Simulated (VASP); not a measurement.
Here is a VASP 6.6.1 calculation.

Contents of INCAR:

```
  ALGO = Fast
  EDIFF = 1E-7
  ENCUT = 520
  GGA = PE
  ISIF = 2
  ISMEAR = 0
  LASPH = T
  LCHARG = F
  LREAL = F
  LWAVE = F
  NBANDS = 38
  NELM = 100
  PREC = Accurate
  SIGMA = 0.1
```

The input KPOINTS:

```
k-points
0
Gamma
  21 21 6
```

The input POSCAR:

```
Rh
1.0
    2.7110756427      0.0000000000      0.0000000000
   -1.3555378214      2.3478603782      0.0000000000
    0.0000000000      0.0000000000      8.8421734560
Rh
4
Direct
    0.0000000000      0.0000000000      0.0000000000
    0.3333333333      0.6666666667      0.2500000000
    0.0000000000      0.0000000000      0.5000000000
    0.6666666667      0.3333333333      0.7500000000
```

Potentials or basis: VASP PAW PBE potentials, release 64 (Rh_pv).

Run with:

```sh
$ cat potpaw_PBE.64/Rh_pv/POTCAR > POTCAR
$ mpirun -np 1 vasp_std > vasp.out
```

Problem. Estimate the band gap on the k mesh.

Solution. Zero (bands 30 and 31 overlap by 1.88 eV).

Problem. Predict the pressure.

Solution. 0.0 GPa.

Time and hardware: the PBE single point behind this (4 atoms in its input) took 4.4 min of wall time on one MPI rank of AMD EPYC 9R45 (Zen 5). The host was shared, so the time is rough.
